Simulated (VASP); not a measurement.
# Li2O (Fm-3m) in VASP: single point with PBE

Aim: the single point of Li2O with PBE.

All numbers are computed with VASP 6.6.1; they aren't measurements. Logs are shortened: lines on timing, memory, paths and dates and some standing lists are left out, and cuts for length are marked.

## Step 1: The cell of the first run

Symmetry: Fm-3m, No. 225, cubic system. The conventional cell has a = 4.622 Å, b = 4.622 Å, c = 4.622 Å, α = 90.00°, β = 90.00°, γ = 90.00°. Within 2.7 Å of O (site symmetry m-3m) lie 8 Li at 2.00 Å. Li (site symmetry -43m) has 4 O at 2.00 Å and 6 Li at 2.31 Å within 2.7 Å.

## Step 2: Single point, PBE

Input file INCAR:

```
PREC     = Accurate       # precision mode
ENCUT    = 750            # plane-wave cutoff, eV
EDIFF    = 1E-6           # SCF threshold, eV
ISMEAR   = -1             # smearing method
SIGMA    = 0.05           # smearing width, eV
LREAL    = False          # projectors in reciprocal space
LASPH    = True           # aspherical terms in the spheres
NELM     = 120            # most SCF steps
ALGO     = Normal         # electronic algorithm
ISIF     = 2              # what is computed and relaxed
LWAVE    = False          # write WAVECAR
LCHARG   = False          # write CHGCAR
GGA      = PE             # functional
NBANDS   = 13             # bands
GGA_COMPAT= False
```

Input file KPOINTS:

```
regular mesh
0
Gamma
  10 10 10
```

Input file POSCAR:

```
Li2O
1.0
    0.0000000000      2.3112374390      2.3112374390
    2.3112374390      0.0000000000      2.3112374390
    2.3112374390      2.3112374390      0.0000000000
O Li
1 2
Direct
    0.0000000000      0.0000000000      0.0000000000
    0.2500000000      0.2500000000      0.2500000000
    0.7500000000      0.7500000000      0.7500000000
```

Potentials or basis: VASP PAW PBE potentials, release 64 (O, Li_sv).

Started as:

```console
$ cat potpaw_PBE.64/O/POTCAR potpaw_PBE.64/Li_sv/POTCAR > POTCAR
$ mpirun -np 1 vasp_std > vasp.out
```

OUTCAR:

```text
PREC = Accurate
   ENCUT = 750
   EDIFF = 1E-6
   ISMEAR = -1
   LREAL = False
   LASPH = True
   NELM = 120
   ISIF = 2
   GGA = PE

 ion  position               nearest neighbor table
   1  0.000  0.000  0.000-   3 2.00   3 2.00   3 2.00   2 2.00   3 2.00   2 2.00   2 2.00   2 2.00

   2  0.250  0.250  0.250-   1 2.00   1 2.00   1 2.00   1 2.00   3 2.31   3 2.31   3 2.31   3 2.31
                             3 2.31   3 2.31
   3  0.750  0.750  0.750-   1 2.00   1 2.00   1 2.00   1 2.00   2 2.31   2 2.31   2 2.31   2 2.31
                             2 2.31   2 2.31

  LATTYP: Found a face centered cubic cell.
 ALAT       =     4.6224748780

  Lattice vectors:

 A1 = (   0.0000000000,   2.3112374390,   2.3112374390)
 A2 = (   2.3112374390,   0.0000000000,   2.3112374390)
 A3 = (   2.3112374390,   2.3112374390,   0.0000000000)

Analysis of symmetry for initial positions (statically):
=====================================================================
 Subroutine PRICEL returns:
 Original cell was already a primitive cell.

 Routine SETGRP: Setting up the symmetry group for a
 face centered cubic supercell.

 Subroutine GETGRP returns: Found 48 space group operations
 (whereof 48 operations were pure point group operations)
 out of a pool of 48 trial point group operations.

The static configuration has the point symmetry O_h .

Analysis of symmetry for dynamics (positions and initial velocities):
=====================================================================
 Subroutine PRICEL returns:
 Original cell was already a primitive cell.

 Routine SETGRP: Setting up the symmetry group for a
 face centered cubic supercell.

 Subroutine GETGRP returns: Found 48 space group operations
 (whereof 48 operations were pure point group operations)
 out of a pool of 48 trial point group operations.

The dynamic configuration has the point symmetry O_h .

 Subroutine INISYM returns: Found 48 space group operations
 (whereof 48 operations are pure point group operations),
 and found     1 'primitive' translations

----------------------------------------------------------------------------------------

                                     Primitive cell

  volume of cell :      24.6924

  direct lattice vectors                    reciprocal lattice vectors
     0.000000000  2.311237439  2.311237439    -0.216334329  0.216334329  0.216334329
     2.311237439  0.000000000  2.311237439     0.216334329 -0.216334329  0.216334329
     2.311237439  2.311237439  0.000000000     0.216334329  0.216334329 -0.216334329

  length of vectors
     3.268583332  3.268583332  3.268583332     0.374702049  0.374702049  0.374702049

  position of ions in fractional coordinates (direct lattice)
     0.000000000  0.000000000  0.000000000
     0.250000000  0.250000000  0.250000000
     0.750000000  0.750000000  0.750000000

  ion indices of the primitive-cell ions
   primitive index   ion index
                 1           1
                 2           2
                 3           3

----------------------------------------------------------------------------------------

 KPOINTS: regular mesh

Automatic generation of k-mesh.
 Grid dimensions read from file:
 generate k-points for:   10   10   10

 Generating k-lattice:

  Cartesian coordinates                     Fractional coordinates (reciprocal lattice)
    -0.021633433  0.021633433  0.021633433     0.100000000  0.000000000  0.000000000
     0.021633433 -0.021633433  0.021633433     0.000000000  0.100000000  0.000000000
     0.021633433  0.021633433 -0.021633433     0.000000000  0.000000000  0.100000000

  Length of vectors
     0.037470205  0.037470205  0.037470205

  Shift w.r.t. Gamma in fractional coordinates (k-lattice)
     0.000000000  0.000000000  0.000000000

 Subroutine IBZKPT returns following result:
 ===========================================

 Found     47 irreducible k-points:

 Following reciprocal coordinates:
            Coordinates               Weight
  0.000000  0.000000  0.000000      1.000000
  0.100000  0.000000  0.000000      8.000000
  0.200000  0.000000  0.000000      8.000000
  0.300000  0.000000  0.000000      8.000000
  0.400000  0.000000  0.000000      8.000000
  0.500000  0.000000  0.000000      4.000000
[... 16 lines left out ...]
  0.300000  0.300000  0.000000      6.000000
  0.400000  0.300000  0.000000     24.000000
 [... further k-points ...]
   k-points           NKPTS =     47   k-points in BZ     NKDIM =     47   number of bands    NBANDS=     13
   number of dos      NEDOS =    301   number of ions     NIONS =      3
   total plane-waves  NPLWV =  27000
   dimension x,y,z NGX =    30 NGY =   30 NGZ =   30
   dimension x,y,z NGXF=    60 NGYF=   60 NGZF=   60
   ions per type =               1   2
   NGX,Y,Z   is equivalent  to a cutoff of  15.26, 15.26, 15.26 a.u.
   NGXF,Y,Z  is equivalent  to a cutoff of  30.52, 30.52, 30.52 a.u.
 SYSTEM =  unknown system
   PREC   = accura    normal or accurate (medium, high low for compatibility)
   ISTART =      0    job   : 0-new  1-cont  2-samecut
   ICHARG =      2    charge: 1-file 2-atom 10-const
   ISPIN  =      1    spin polarized calculation?
   LNONCOLLINEAR =      F non collinear calculations
   LSORBIT =      F    spin-orbit coupling
   LASPH  =      T    aspherical Exc in radial PAW
   ENCUT  =  750.0 eV  55.12 Ry    7.42 a.u.   7.30  7.30  7.30*2*pi/ulx,y,z
   NELM   =    120;   NELMIN=  2; NELMDL= -5     # of ELM steps
   EDIFF  = 0.1E-05   stopping-criterion for ELM
   LREAL  =      F    real-space projection
   EDIFFG = 0.1E-04   stopping-criterion for IOM
   NSW    =      0    number of steps for IOM
   IBRION =     -1    ionic relax: 0-MD 1-quasi-New 2-CG
   NFREE  =      0    steps in history (QN), initial steepest desc. (CG)
   ISIF   =      2    stress and relaxation
   ISYM   =      2    0-nonsym 1-usesym 2-fastsym
   POTIM  = 0.5000    time-step for ionic-motion
   TEBEG  =    0.0;   TEEND  =   0.0 temperature during run
   PSTRESS=    0.0 pullay stress
   NELECT =      12.0000    total number of electrons
   NUPDOWN=      -1.0000    fix difference up-down
   EMIN   =  10.00;   EMAX   =-10.00  energy-range for DOS
   EFERMI =   0.00;   METHOD = LEGACY
   ISMEAR =    -1;   SIGMA  =   0.05  broadening in eV -4-tet -1-fermi 0-gaus
   EFERMI_NEDOS =   21; number of points for ismear=-14 and -15
   IALGO  =     38    algorithm
   IMIX   =      4    mixing-type and parameters
     AMIX     =   0.40;   BMIX     =  1.00
     AMIX_MAG =   1.60;   BMIX_MAG =  1.00
  volume/ion in A,a.u.               =       8.23        55.54
  Fermi-wavevector in a.u.,A,eV,Ry     =   1.287105  2.432276 22.539950  1.656640
  Thomas-Fermi vector in A             =   2.419139
   LORBIT       =      0    0 simple, 1 ext, 2 COOP (PROOUT), +10 PAW based schemes
   GGA     = PE    functional components
   LHFCALC =     F    Hartree Fock is set to
   AEXX    =    0.0000 exact exchange contribution
   IVDW    =     0    specifies the selected vdW correction
   LEPSILON=     F    determine dielectric tensor
   LRPA    =     F    only Hartree local field effects (RPA)
 non-spin polarized calculation
  energy-cutoff  :      750.00
  volume of cell :       24.69
 maximum number of plane-waves:      1179
 NGX is ok and might be reduce to    30
   NGX = 15   NGY = 15   NGZ = 15

 number of electron      12.0000000 magnetization

 Free energy of the ion-electron system (eV)
  ---------------------------------------------------
  ext. energy  EPLUGINS =         0.00000000
  ---------------------------------------------------
  free energy    TOTEN  =       -14.35606246 eV

  energy without entropy =      -14.35606246  energy(sigma->0) =      -14.35606246

 E-fermi :   2.3773     XC(G=0):  -9.7444

 val. band max:        1.3235765696   @ k =   0.0000   0.0000   0.0000
 cond. band min:       6.2987101659   @ k =   0.5000   0.5000   0.0000
 fundamental gap:      4.9751335962
 Fermi energy:         2.3773383392

 k-point     1 :       0.0000    0.0000    0.0000
  band No.  band energies     occupation
      1     -41.6630      2.00000
      2     -41.3354      2.00000
      3     -14.1220      2.00000
      4       1.3236      2.00000
      5       1.3236      2.00000
      6       1.3236      2.00000
      7       6.5760      0.00000
      8      13.2503      0.00000
      9      13.2503      0.00000
     10      13.2503      0.00000
     11      20.3045      0.00000
     12      20.3045      0.00000
     13      20.3045      0.00000

 k-point     2 :       0.1000    0.0000    0.0000
  band No.  band energies     occupation
      1     -41.6537      2.00000
      2     -41.3423      2.00000
      3     -14.1024      2.00000
      4       0.9832      2.00000
      5       1.2763      2.00000
      6       1.2763      2.00000
      7       6.8515      0.00000
      8      13.2670      0.00000
      9      13.3955      0.00000
     10      13.3955      0.00000
     11      19.2747      0.00000
     12      19.2747      0.00000
     13      20.6349      0.00000

 k-point     3 :       0.2000    0.0000    0.0000
  band No.  band energies     occupation
      1     -41.6271      2.00000
      2     -41.3625      2.00000
      3     -14.0490      2.00000
      4       0.2016      2.00000
      5       1.1582      2.00000
      6       1.1582      2.00000
      7       7.5470      0.00000
      8      13.1873      0.00000
      9      13.6642      0.00000
     10      13.6642      0.00000
     11      18.2671      0.00000
     12      18.2671      0.00000
     13      21.5157      0.00000

 k-point     4 :       0.3000    0.0000    0.0000
  band No.  band energies     occupation
      1     -41.5868      2.00000
      2     -41.3949      2.00000
      3     -13.9792      2.00000
      4      -0.6265      2.00000
      5       1.0216      2.00000
      6       1.0216      2.00000
      7       8.4917      0.00000
      8      12.7780      0.00000
      9      13.6911      0.00000
     10      13.6911      0.00000
     11      18.1858      0.00000
     12      18.1859      0.00000
     13      22.6544      0.00000

 k-point     5 :       0.4000    0.0000    0.0000
  band No.  band energies     occupation
      1     -41.5380      2.00000
      2     -41.4372      2.00000
      3     -13.9193      2.00000
      4      -1.2257      2.00000
      5       0.9177      2.00000
      6       0.9177      2.00000
      7       9.5911      0.00000
      8      11.9669      0.00000
      9      13.4874      0.00000
     10      13.4874      0.00000
     11      18.7701      0.00000
     12      18.7701      0.00000
     13      23.6625      0.00000
[... 257 lines left out ...]
 k-point    22 :      -0.2000    0.2000    0.0000
  band No.  band energies     occupation
      1     -41.5773      2.00000
      2     -41.4014      2.00000
      3     -13.9577      2.00000
      4      -0.5057      2.00000
      5       0.4634      2.00000
      6       1.0522      2.00000
      7       8.5660      0.00000
      8      12.2607      0.00000
      9      14.1332      0.00000
     10      15.3124      0.00000
     11      15.4327      0.00000
     12      20.4702      0.00000
     13      23.7646      0.00000

 k-point    23 :       0.3000    0.3000    0.0000
  band No.  band energies     occupation
      1     -41.5792      2.00000
      2     -41.3962      2.00000
      3     -13.9431      2.00000
      4       0.0518      2.00000
      5       0.3799      2.00000
      6       0.3799      2.00000
      7       7.2300      0.00000
      8      14.1329      0.00000
      9      14.1329      0.00000
     10      15.1243      0.00000
     11      15.4595      0.00000
     12      22.8354      0.00000
     13      24.6262      0.00000

 k-point    24 :       0.4000    0.3000    0.0000
  band No.  band energies     occupation
      1     -41.5559      2.00000
      2     -41.4141      2.00000
      3     -13.9001      2.00000
      4      -0.3233      2.00000
      5       0.2421      2.00000
      6       0.2871      2.00000
      7       7.1976      0.00000
      8      13.9307      0.00000
      9      14.3380      0.00000
     10      15.4268      0.00000
     11      16.2467      0.00000
     12      22.4698      0.00000
     13      23.4574      0.00000

 [... further k-points ...]

------------------------ aborting loop because EDIFF is reached ----------------------------------------

  FORCE on cell =-STRESS in cart. coord.  units (eV):
  Direction    XX          YY          ZZ          XY          YZ          ZX
  --------------------------------------------------------------------------------------
  -------------------------------------------------------------------------------------
  Total       -0.0227793     -0.0227793     -0.0227793      0.0000000      0.0000000      0.0000000
  in kB       -1.4780458     -1.4780458     -1.4780458      0.0000000      0.0000000      0.0000000
  external PRESSURE =      -1.4780458 kB  Pullay stress =       0.0000000 kB

 VOLUME and BASIS-vectors are now :
 -----------------------------------------------------------------------------
  energy-cutoff  :      750.00
  volume of cell :       24.69
      direct lattice vectors                 reciprocal lattice vectors
     0.000000000  2.311237439  2.311237439    -0.216334329  0.216334329  0.216334329
     2.311237439  0.000000000  2.311237439     0.216334329 -0.216334329  0.216334329
     2.311237439  2.311237439  0.000000000     0.216334329  0.216334329 -0.216334329

 POSITION                                       TOTAL-FORCE (eV/Angst)
 -----------------------------------------------------------------------------------
      0.00000      0.00000      0.00000        -0.000000     -0.000000     -0.000000
      1.15562      1.15562      1.15562        -0.000000     -0.000000     -0.000000
      3.46686      3.46686      3.46686         0.000000      0.000000      0.000000
 -----------------------------------------------------------------------------------
    total drift:                                0.000000     -0.000000      0.000000

  FREE ENERGIE OF THE ION-ELECTRON SYSTEM (eV)
  ---------------------------------------------------
  free  energy   TOTEN  =       -14.3560624627 eV

  energy  without entropy=      -14.3560624627  energy(sigma->0) =      -14.35606246
```

It took 42 s on 1 thread of Intel Xeon Platinum 8259CL at 2.50GHz (Skylake/Cascade Lake), shared host; peak memory 0.17 GiB.

What came out:

```yaml
Free_energy: -14.3561 eV
Pressure: -0.1 GPa
Band_gap_on_the_k_mesh: 4.98 eV (least direct gap 5.25 eV)
```

A k mesh can miss the band edges.
